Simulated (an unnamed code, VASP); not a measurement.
# One calculation of BaZnSbCl, two programs

The input INCAR:

```
ALGO = Normal ; EDIFF = 1E-6
ENCUT = 500 ; GGA = PE
GGA_COMPAT = False ; ISIF = 2
ISMEAR = -1 ; LASPH = True
LCHARG = True ; LELF = True
LREAL = False ; LVHAR = True
LWAVE = False ; NBANDS = 54
NELM = 120 ; PREC = Accurate
SIGMA = 0.1
```

Contents of KPOINTS:

```
k-points
0
Gamma
  4 4 2
```

Contents of POSCAR:

```
BaZnSbCl
1.0
    4.7021810000      0.0000000000      0.0000000000
    0.0000000000      4.7021810000      0.0000000000
    0.0000000000      0.0000000000     10.3602020000
Ba Cl Zn Sb
2 2 2 2
Direct
    0.7500000000      0.7500000000      0.3507900000
    0.2500000000      0.2500000000      0.6492100000
    0.2500000000      0.7500000000      0.5000000000
    0.7500000000      0.2500000000      0.5000000000
    0.2500000000      0.7500000000      0.0000000000
    0.7500000000      0.2500000000      0.0000000000
    0.2500000000      0.2500000000      0.1660400000
    0.7500000000      0.7500000000      0.8339600000
```

Input for the unnamed code:

```yaml
crystal:
  lattice:
    - [4.702181, 0.0, 0.0]
    - [0.0, 4.702181, 0.0]
    - [0.0, 0.0, 10.360202]
  atoms:
    - { symbol: Ba, position: [0.75, 0.75, 0.35079] }
    - { symbol: Ba, position: [0.25, 0.25, 0.64921] }
    - { symbol: Cl, position: [0.25, 0.75, 0.5] }
    - { symbol: Cl, position: [0.75, 0.25, 0.5] }
    - { symbol: Zn, position: [0.25, 0.75, 0.0] }
    - { symbol: Zn, position: [0.75, 0.25, 0.0] }
    - { symbol: Sb, position: [0.25, 0.25, 0.16604] }
    - { symbol: Sb, position: [0.75, 0.75, 0.83396] }
  symmetry: { tolerance: 0.0003 }
kpoints:
  mp_grid: { grid: [4, 4, 2], shift: [0, 0, 0] }
magnetization:
  spin_polarized: false
scf:
  occupations: { method: fermi_dirac }
hamiltonian:
  pseudopotentials: { kind: paw }
  xc: pbe
basis:
  ecutwfc: "51.4 Ry"
output:
  forces: true
  stress: true
  eigenvalues: true
```

Alike in both runs: task single point; functional PBE; k mesh 4 × 4 × 2; no spin polarisation.

|  | VASP | unnamed code |
| --- | --- | --- |
| version | VASP 6.6.1 | unnamed code |
| potentials or method | VASP PAW PBE potentials, release 64 (Ba_sv, Cl, Zn, Sb_d_GW) | PAW plane waves |
| plane-wave cutoff (eV) | 500 | 699 |
| occupations | fermi-dirac, width 0.1 eV | fermi-dirac |
| valence electrons in the cell | 88 | 88 |

The unnamed code gave:

- gap on the k mesh at the Fermi level (eV): none
- pressure (GPa): 3.8
- traceless stress, the component that is largest in VASP (GPa): -0.92
- rms of the force components (eV/Å): 0.924

Problem. Estimate VASP's values.

Solution. gap on the k mesh at the Fermi level (eV): none; pressure (GPa): 4.5; traceless stress, the component that is largest in VASP (GPa): -0.97; rms of the force components (eV/Å): 0.991.

Atom by atom the forces differ by 0.067 eV/Å (rms over components). A gap of «none» marks a metal or a gap that the smearing closes.

Spin-orbit coupling is off throughout.

How long it took:

|  | unnamed code | VASP |
| --- | --- | --- |
| wall time | 6.8 s | not given |
| run on | 1 thread | 1 core |
| processor | AMD EPYC 9R45 (Zen 5) | Intel Xeon 6975P-C (Granite Rapids) |
| launch command | `dft run input.yaml --threads 1 --pin off --max-ram 2560MiB --backend cpu --events-out ev --progress --plain --runs-dir out` | `mpirun -np 1 vasp_std > vasp.out` |

Each run was timed once on a host shared with other jobs, which can slow it. A time includes anything else that the run computed. The unnamed code was a development build. These times show the scale of the cost.
